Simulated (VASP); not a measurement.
# GaN (Cm) in VASP: further runs, part 2 of 2

VASP 6.6.1. Earlier steps stand in the parts before.

### Step 3. Single point, PBE

INCAR reads:

```
PREC = Accurate ; ENCUT = 520
EDIFF = 1E-6 ; ISMEAR = 0
SIGMA = 0.05 ; LREAL = False
LASPH = True ; NELM = 80
ALGO = Normal ; ISIF = 2
LWAVE = False ; LCHARG = False
GGA = PE ; NBANDS = 26
```

KPOINTS reads:

```
Automatic mesh
0
Gamma
  12 12 6
```

POSCAR reads:

```
GaN
1.0
    3.1799996605      0.0000000000      0.0000000000
   -1.5899998303      2.7539604900      0.0000000000
    0.0000000000      0.0000000000      5.1660000000
Ga N
2 2
Direct
    0.3333333333      0.6666666667      0.0000000000
    0.6666666667      0.3333333333      0.5000000000
    0.3175555854      0.6587777927      0.3631666891
    0.6508889187      0.3254444594      0.8631666891
```

Potentials or basis: VASP PAW PBE potentials, release 64 (Ga_d, N).

On the command line:

```bash
$ cat potpaw_PBE.64/Ga_d/POTCAR potpaw_PBE.64/N/POTCAR > POTCAR
$ mpirun -np 1 vasp_std > vasp.out
```

OUTCAR:

```text
PREC = Accurate
   ENCUT = 520
   EDIFF = 1E-6
   ISMEAR = 0
   LREAL = False
   LASPH = True
   NELM = 80
   ISIF = 2
   GGA = PE

 ion  position               nearest neighbor table
   1  0.333  0.667  0.000-   3 1.88   4 1.95   4 1.95   4 2.01
   2  0.667  0.333  0.500-   4 1.88   3 1.93   3 1.99   3 1.99
   3  0.318  0.659  0.363-   1 1.88   2 1.93   2 1.99   2 1.99
   4  0.651  0.325  0.863-   2 1.88   1 1.95   1 1.95   1 2.01

  LATTYP: Found a hexagonal cell.
[... 894 lines left out ...]
  FORCE on cell =-STRESS in cart. coord.  units (eV):
  Direction    XX          YY          ZZ          XY          YZ          ZX
  --------------------------------------------------------------------------------------
  -------------------------------------------------------------------------------------
  Total        1.2968132      1.2647666      4.2519190      0.0277531     -0.2569692     -0.4450855
  in kB       45.9249631     44.7900754    150.5762173      0.9828416     -9.1002318    -15.7621285
  external PRESSURE =      80.4304186 kB  Pullay stress =       0.0000000 kB

 VOLUME and BASIS-vectors are now :
 -----------------------------------------------------------------------------
  energy-cutoff  :      520.00
  volume of cell :       45.24
      direct lattice vectors                 reciprocal lattice vectors
     3.179999661  0.000000000  0.000000000     0.314465442  0.181556708  0.000000000
    -1.589999830  2.753960490  0.000000000     0.000000000  0.363113416  0.000000000
     0.000000000  0.000000000  5.166000000     0.000000000  0.000000000  0.193573364

 POSITION                                       TOTAL-FORCE (eV/Angst)
 -----------------------------------------------------------------------------------
     -0.00000      1.83597      0.00000        -0.372291     -0.214942     -1.015596
      1.59000      0.91799      2.58300        -0.432430     -0.249664     -1.013004
     -0.03763      1.81425      1.87612         0.434682      0.250964      1.013006
      1.55237      0.89626      4.45912         0.370039      0.213642      1.015593
 -----------------------------------------------------------------------------------
    total drift:                               -0.000016     -0.000010     -0.000134

  FREE ENERGIE OF THE ION-ELECTRON SYSTEM (eV)
  ---------------------------------------------------
  free  energy   TOTEN  =       -24.1955772470 eV

  energy  without entropy=      -24.1955772470  energy(sigma->0) =      -24.19557725
```

OSZICAR:

```text
N       E                     dE             d eps       ncg     rms          rms(c)
DAV:   1     0.276421329865E+03    0.27642E+03   -0.17662E+04 13938   0.259E+03
DAV:   2     0.693849639381E+01   -0.26948E+03   -0.25428E+03 13704   0.484E+02
DAV:   3    -0.271414342315E+02   -0.34080E+02   -0.33590E+02 14914   0.141E+02
DAV:   4    -0.282554170404E+02   -0.11140E+01   -0.11093E+01 14836   0.275E+01
DAV:   5    -0.282795477589E+02   -0.24131E-01   -0.24102E-01 15584   0.391E+00    0.110E+01
DAV:   6    -0.241128124445E+02    0.41667E+01   -0.10079E+01 20750   0.499E+01    0.306E+00
DAV:   7    -0.242146226676E+02   -0.10181E+00   -0.14712E+00 13418   0.912E+00    0.273E+00
DAV:   8    -0.242089980986E+02    0.56246E-02   -0.14436E-01 20746   0.518E+00    0.761E-01
DAV:   9    -0.241950390578E+02    0.13959E-01   -0.47567E-02 20720   0.373E+00    0.333E-01
DAV:  10    -0.241956224496E+02   -0.58339E-03   -0.40565E-03 13242   0.427E-01    0.605E-02
DAV:  11    -0.241955758895E+02    0.46560E-04   -0.42672E-04 18742   0.383E-01    0.349E-02
DAV:  12    -0.241955751459E+02    0.74355E-06   -0.51488E-05 16674   0.723E-02    0.595E-03
DAV:  13    -0.241955773189E+02   -0.21730E-05   -0.11832E-05 18896   0.377E-02    0.115E-02
DAV:  14    -0.241955772470E+02    0.71908E-07   -0.17545E-06 11422   0.126E-02
   1 F= -.24195577E+02 E0= -.24195577E+02  d E =-.517775E-16
```

Run time: 88 s. Hardware: 1 thread of Intel Xeon 6975P-C (Granite Rapids), shared host; peak memory 0.34 GiB.

What came out:

| Quantity | Value |
| --- | --- |
| Free energy | -24.1956 eV |
| Pressure | 8.0 GPa |
| Largest force | 1.131 eV/Å |
| Band gap on the k mesh | 1.88 eV |

Forces in eV/Å, atoms in the order of the input:
```
Ga  -0.372 -0.215 -1.016
Ga  -0.432 -0.250 -1.013
N    0.435  0.251  1.013
N    0.370  0.214  1.016
```

Stress tensor (GPa, compression positive):
```
 4.59  0.10 -1.58
 0.10  4.48 -0.91
-1.58 -0.91 15.06
```

Levels at points of the mesh, in eV from the valence-band top:
```
           k point  band 15  band 16  band 17  band 18  band 19  band 20  band 21  band 22
(0.00, 0.00, 0.00)    -1.15    -0.30    -0.01     0.00     1.88     4.34     9.14     9.85
(0.50, 0.00, 0.00)    -4.51    -2.82    -2.53    -0.90     5.03     5.53     5.91     8.57
(0.00, 0.50, 0.00)    -4.52    -2.81    -2.54    -0.90     5.03     5.52     5.91     8.57
(0.00, 0.00, 0.50)    -0.70    -0.69    -0.50    -0.49     4.21     4.21     8.58     8.58
(0.50, 0.00, 0.50)    -2.12    -2.11    -1.99    -1.90     4.24     4.34     7.79     7.96
(0.00, 0.50, 0.50)    -2.17    -2.16    -1.92    -1.88     4.26     4.31     7.83     7.91
```

Caveat: the cell differs from its parent crystal (all N atoms moved +0.075 Å, as atom 3 towards its neighbour atom 4 (N) at 3.169 Å); the stress differs along the axes, from 4 to 15 GPa; forces of over 1 eV/Å act on the atoms, so gaps and moduli don't describe the material at rest.

### Step 4. Single point, PBE

INCAR reads:

```
PREC = Accurate ; ENCUT = 520
EDIFF = 1E-6 ; ISMEAR = 0
SIGMA = 0.05 ; LREAL = F
LASPH = T ; NELM = 100
ALGO = Normal ; ISIF = 2
LWAVE = F ; LCHARG = F
GGA = PE ; NBANDS = 26
```

KPOINTS reads:

```
regular mesh
0
Gamma
  12 12 6
```

POSCAR: that of step 3 with these lines changed.

```diff
@@ -10,3 +10,3 @@
     0.6666666667      0.3333333333      0.5000000000
-    0.3175555854      0.6587777927      0.3631666891
-    0.6508889187      0.3254444594      0.8631666891
+    0.3438518319      0.6719259160      0.3828888740
+    0.6771851653      0.3385925826      0.8828888740
```

Potentials or basis: VASP PAW PBE potentials, release 64 (Ga_d, N).

On the command line:

```bash
$ cat potpaw_PBE.64/Ga_d/POTCAR potpaw_PBE.64/N/POTCAR > POTCAR
$ mpirun -np 1 vasp_std > vasp.out
```

OUTCAR:

```text
PREC = Accurate
   ENCUT = 520
   EDIFF = 1E-6
   ISMEAR = 0
   LREAL = F
   LASPH = T
   NELM = 100
   ISIF = 2
   GGA = PE

 ion  position               nearest neighbor table
   1  0.333  0.667  0.000-   4 1.91   4 1.95   4 1.95   3 1.98
   2  0.667  0.333  0.500-   3 1.92   3 1.92   3 1.96   4 1.98
   3  0.344  0.672  0.383-   2 1.92   2 1.92   2 1.96   1 1.98
   4  0.677  0.339  0.883-   1 1.91   1 1.95   1 1.95   2 1.98

  LATTYP: Found a hexagonal cell.
 ALAT       =     3.1799996605
 C/A-ratio  =     1.6245284753

  Lattice vectors:

 A1 = (   3.1799996605,   0.0000000000,   0.0000000000)
 A2 = (  -1.5899998303,   2.7539604900,   0.0000000000)
 A3 = (   0.0000000000,   0.0000000000,   5.1660000000)

Analysis of symmetry for initial positions (statically):
=====================================================================
 Subroutine PRICEL returns:
 Original cell was already a primitive cell.

 Routine SETGRP: Setting up the symmetry group for a
 hexagonal supercell.

 Subroutine GETGRP returns: Found  2 space group operations
 (whereof  2 operations were pure point group operations)
 out of a pool of 24 trial point group operations.

The static configuration has the point symmetry C_1h.

Analysis of symmetry for dynamics (positions and initial velocities):
=====================================================================
 Subroutine PRICEL returns:
 Original cell was already a primitive cell.

 Routine SETGRP: Setting up the symmetry group for a
 hexagonal supercell.

 Subroutine GETGRP returns: Found  2 space group operations
 (whereof  2 operations were pure point group operations)
 out of a pool of 24 trial point group operations.

The dynamic configuration has the point symmetry C_1h.

 Subroutine INISYM returns: Found  2 space group operations
 (whereof  2 operations are pure point group operations),
 and found     1 'primitive' translations

----------------------------------------------------------------------------------------

                                     Primitive cell

  volume of cell :      45.2417

  direct lattice vectors                    reciprocal lattice vectors
     3.179999661  0.000000000  0.000000000     0.314465442  0.181556708  0.000000000
    -1.589999830  2.753960490  0.000000000     0.000000000  0.363113416  0.000000000
     0.000000000  0.000000000  5.166000000     0.000000000  0.000000000  0.193573364

  length of vectors
     3.179999661  3.179999661  5.166000000     0.363113416  0.363113416  0.193573364

  position of ions in fractional coordinates (direct lattice)
     0.333333333  0.666666667  0.000000000
     0.666666667  0.333333333  0.500000000
     0.343851832  0.671925916  0.382888874
     0.677185165  0.338592583  0.882888874

  ion indices of the primitive-cell ions
   primitive index   ion index
                 1           1
                 2           2
                 3           3
                 4           4

----------------------------------------------------------------------------------------

 KPOINTS: regular mesh

Automatic generation of k-mesh.
 Grid dimensions read from file:
 generate k-points for:   12   12    6

 Generating k-lattice:

  Cartesian coordinates                     Fractional coordinates (reciprocal lattice)
     0.026205454  0.015129726  0.000000000     0.083333333  0.000000000  0.000000000
     0.000000000  0.030259451  0.000000000     0.000000000  0.083333333  0.000000000
     0.000000000  0.000000000  0.032262227     0.000000000  0.000000000  0.166666667

  Length of vectors
     0.030259451  0.030259451  0.032262227

  Shift w.r.t. Gamma in fractional coordinates (k-lattice)
     0.000000000  0.000000000  0.000000000

 Subroutine IBZKPT returns following result:
 ===========================================

 Found    242 irreducible k-points:

 Following reciprocal coordinates:
            Coordinates               Weight
  0.000000  0.000000  0.000000      1.000000
  0.083333  0.000000  0.000000      2.000000
  0.000000  0.083333  0.000000      4.000000
  0.166667  0.000000  0.000000      2.000000
  0.000000  0.166667  0.000000      4.000000
  0.250000  0.000000  0.000000      2.000000
[... 16 lines left out ...]
 -0.083333  0.416667  0.000000      4.000000
 -0.416667  0.333333  0.000000      4.000000
 [... further k-points ...]
   k-points           NKPTS =    242   k-points in BZ     NKDIM =    242   number of bands    NBANDS=     26
   number of dos      NEDOS =    301   number of ions     NIONS =      4
   total plane-waves  NPLWV =  23040
   dimension x,y,z NGX =    24 NGY =   24 NGZ =   40
   dimension x,y,z NGXF=    48 NGYF=   48 NGZF=   80
   ions per type =               2   2
   NGX,Y,Z   is equivalent  to a cutoff of  12.55, 12.55, 12.87 a.u.
   NGXF,Y,Z  is equivalent  to a cutoff of  25.09, 25.09, 25.74 a.u.
 SYSTEM =  unknown system
   PREC   = accura    normal or accurate (medium, high low for compatibility)
   ISTART =      0    job   : 0-new  1-cont  2-samecut
   ICHARG =      2    charge: 1-file 2-atom 10-const
   ISPIN  =      1    spin polarized calculation?
   LNONCOLLINEAR =      F non collinear calculations
   LSORBIT =      F    spin-orbit coupling
   LASPH  =      T    aspherical Exc in radial PAW
   ENCUT  =  520.0 eV  38.22 Ry    6.18 a.u.   5.91  5.91  9.61*2*pi/ulx,y,z
   NELM   =    100;   NELMIN=  2; NELMDL= -5     # of ELM steps
   EDIFF  = 0.1E-05   stopping-criterion for ELM
   LREAL  =      F    real-space projection
   EDIFFG = 0.1E-04   stopping-criterion for IOM
   NSW    =      0    number of steps for IOM
   IBRION =     -1    ionic relax: 0-MD 1-quasi-New 2-CG
   NFREE  =      0    steps in history (QN), initial steepest desc. (CG)
   ISIF   =      2    stress and relaxation
   ISYM   =      2    0-nonsym 1-usesym 2-fastsym
   POTIM  = 0.5000    time-step for ionic-motion
   TEBEG  =    0.0;   TEEND  =   0.0 temperature during run
   PSTRESS=    0.0 pullay stress
   NELECT =      36.0000    total number of electrons
   NUPDOWN=      -1.0000    fix difference up-down
   EMIN   =  10.00;   EMAX   =-10.00  energy-range for DOS
   EFERMI =   0.00;   METHOD = LEGACY
   ISMEAR =     0;   SIGMA  =   0.05  broadening in eV -4-tet -1-fermi 0-gaus
   EFERMI_NEDOS =   21; number of points for ismear=-14 and -15
   IALGO  =     38    algorithm
   IMIX   =      4    mixing-type and parameters
     AMIX     =   0.40;   BMIX     =  1.00
     AMIX_MAG =   1.60;   BMIX_MAG =  1.00
  volume/ion in A,a.u.               =      11.31        76.33
  Fermi-wavevector in a.u.,A,eV,Ry     =   1.517036  2.866783 31.312431  2.301399
  Thomas-Fermi vector in A             =   2.626346
   LORBIT       =      0    0 simple, 1 ext, 2 COOP (PROOUT), +10 PAW based schemes
   GGA     = PE    functional components
   LHFCALC =     F    Hartree Fock is set to
   AEXX    =    0.0000 exact exchange contribution
   IVDW    =     0    specifies the selected vdW correction
   LEPSILON=     F    determine dielectric tensor
   LRPA    =     F    only Hartree local field effects (RPA)
 non-spin polarized calculation
 Gauss-broadening in eV      SIGMA  =   0.05
  energy-cutoff  :      520.00
  volume of cell :       45.24
 maximum number of plane-waves:      1236
   NGX = 11   NGY = 11   NGZ = 19

 number of electron      35.9999999 magnetization

 Free energy of the ion-electron system (eV)
  ---------------------------------------------------
  ext. energy  EPLUGINS =         0.00000000
  ---------------------------------------------------
  free energy    TOTEN  =       -24.26472185 eV

  energy without entropy =      -24.26472185  energy(sigma->0) =      -24.26472185

 E-fermi :   5.7454     XC(G=0): -11.7210

 val. band max:        5.4685574615   @ k =   0.0000   0.0000   0.0000
 cond. band min:       7.4152525377   @ k =   0.0000   0.0000   0.0000
 fundamental gap:      1.9466950762
 Fermi energy:         5.7453656777

 k-point     1 :       0.0000    0.0000    0.0000
  band No.  band energies     occupation
      1     -10.6450      2.00000
      2      -9.7063      2.00000
      3      -8.0128      2.00000
      4      -8.0125      2.00000
      5      -8.0052      2.00000
      6      -7.9517      2.00000
[... 18 lines left out ...]
     25      17.1645      0.00000
     26      17.1685      0.00000
[... 644 lines left out ...]
      4      -7.9278      2.00000
      5      -7.8204      2.00000
      6      -7.7878      2.00000
[... 18 lines left out ...]
     25      17.0821      0.00000
     26      18.8934      0.00000

 [... further k-points ...]

------------------------ aborting loop because EDIFF is reached ----------------------------------------

  FORCE on cell =-STRESS in cart. coord.  units (eV):
  Direction    XX          YY          ZZ          XY          YZ          ZX
  --------------------------------------------------------------------------------------
  -------------------------------------------------------------------------------------
  Total        2.3792127      2.3619908      1.6601411      0.0149146      0.1665551      0.2884827
  in kB       84.2567428     83.6468519     58.7917538      0.5281810      5.8983348     10.2162427
  external PRESSURE =      75.5651162 kB  Pullay stress =       0.0000000 kB

 VOLUME and BASIS-vectors are now :
 -----------------------------------------------------------------------------
  energy-cutoff  :      520.00
  volume of cell :       45.24
      direct lattice vectors                 reciprocal lattice vectors
     3.179999661  0.000000000  0.000000000     0.314465442  0.181556708  0.000000000
    -1.589999830  2.753960490  0.000000000     0.000000000  0.363113416  0.000000000
     0.000000000  0.000000000  5.166000000     0.000000000  0.000000000  0.193573364

 POSITION                                       TOTAL-FORCE (eV/Angst)
 -----------------------------------------------------------------------------------
     -0.00000      1.83597      0.00000         0.367175      0.211988      0.343718
      1.59000      0.91799      2.58300         0.332531      0.191987      0.342891
      0.02509      1.85046      1.97800        -0.331675     -0.191493     -0.342900
      1.61509      0.93247      4.56100        -0.368030     -0.212482     -0.343708
 -----------------------------------------------------------------------------------
    total drift:                               -0.000127     -0.000077     -0.000016

  FREE ENERGIE OF THE ION-ELECTRON SYSTEM (eV)
  ---------------------------------------------------
  free  energy   TOTEN  =       -24.2647218485 eV

  energy  without entropy=      -24.2647218485  energy(sigma->0) =      -24.26472185
```

OSZICAR:

```text
N       E                     dE             d eps       ncg     rms          rms(c)
DAV:   1     0.277178331684E+03    0.27718E+03   -0.17643E+04 13850   0.259E+03
DAV:   2     0.726384171968E+01   -0.26991E+03   -0.25456E+03 13712   0.485E+02
DAV:   3    -0.271774114956E+02   -0.34441E+02   -0.33915E+02 15158   0.142E+02
DAV:   4    -0.282988573021E+02   -0.11214E+01   -0.11169E+01 14692   0.276E+01
DAV:   5    -0.283234486300E+02   -0.24591E-01   -0.24559E-01 15610   0.398E+00    0.110E+01
DAV:   6    -0.241840930067E+02    0.41394E+01   -0.10077E+01 20786   0.496E+01    0.307E+00
DAV:   7    -0.242826856210E+02   -0.98593E-01   -0.14321E+00 13472   0.903E+00    0.272E+00
DAV:   8    -0.242782286116E+02    0.44570E-02   -0.14316E-01 20522   0.515E+00    0.783E-01
DAV:   9    -0.242641766664E+02    0.14052E-01   -0.47878E-02 20870   0.373E+00    0.332E-01
DAV:  10    -0.242647680314E+02   -0.59136E-03   -0.39710E-03 13252   0.420E-01    0.644E-02
DAV:  11    -0.242647205415E+02    0.47490E-04   -0.43720E-04 18756   0.389E-01    0.357E-02
DAV:  12    -0.242647196805E+02    0.86096E-06   -0.51248E-05 16212   0.681E-02    0.775E-03
DAV:  13    -0.242647217562E+02   -0.20757E-05   -0.12344E-05 15396   0.398E-02    0.110E-02
DAV:  14    -0.242647218485E+02   -0.92256E-07   -0.35149E-06 12892   0.163E-02
   1 F= -.24264722E+02 E0= -.24264722E+02  d E =-.159639E-17
```

stdout:

```text
POSCAR found type information on POSCAR GaN
 POSCAR found :  2 types and       4 ions
 scaLAPACK will be used
 LDA part: xc-table for (Slater+PW92), standard interpolation
 POSCAR, INCAR and KPOINTS ok, starting setup
 FFT: planning ... GRIDC
 FFT: planning ... GRID_SOFT
 FFT: planning ... GRID
 WAVECAR not read
 entering main loop
```

It took 92 s on 1 thread of Intel Xeon 6975P-C (Granite Rapids), shared host; peak memory 0.34 GiB.

What came out:

- Free energy: -24.2647 eV
- Pressure: 7.6 GPa
- Largest force: 0.547 eV/Å
- Band gap on the k mesh: 1.95 eV

Forces in eV/Å, atoms in the order of the input:
```
Ga   0.367  0.212  0.344
Ga   0.333  0.192  0.343
N   -0.332 -0.191 -0.343
N   -0.368 -0.212 -0.344
```

Caveat: the cell differs from its parent crystal (all N atoms moved -0.050 Å, as atom 3 towards its neighbour atom 4 (N) at 3.169 Å); the cell stands under pressure.

### Step 5. Overview

```csv
cell,gap on the mesh (eV),pressure (GPa),largest force (eV/Å)
"as given, atomic positions A",1.88,8.2,1.23
"as given, atomic positions B",1.88,8.0,1.13
"as given, atomic positions C",1.95,7.6,0.55
```

Alike in all rows: task single point; level PBE; potentials or basis VASP PAW PBE potentials, release 64 (Ga_d, N); no spin polarisation; k mesh 12 × 12 × 6; cutoff (eV) 520; smearing gaussian 0.05 eV.

Caveats: forces of over 1 eV/Å act on the atoms, so gaps and moduli don't describe the material at rest (at least some runs); the stress differs along the axes, from 4 to 11 GPa (at least some runs); the stress differs along the axes, from 4 to 15 GPa (at least some runs); the cell stands under pressure (at least some runs).

Total energies depend on the potentials used, so only differences within one code and one set of settings carry meaning.
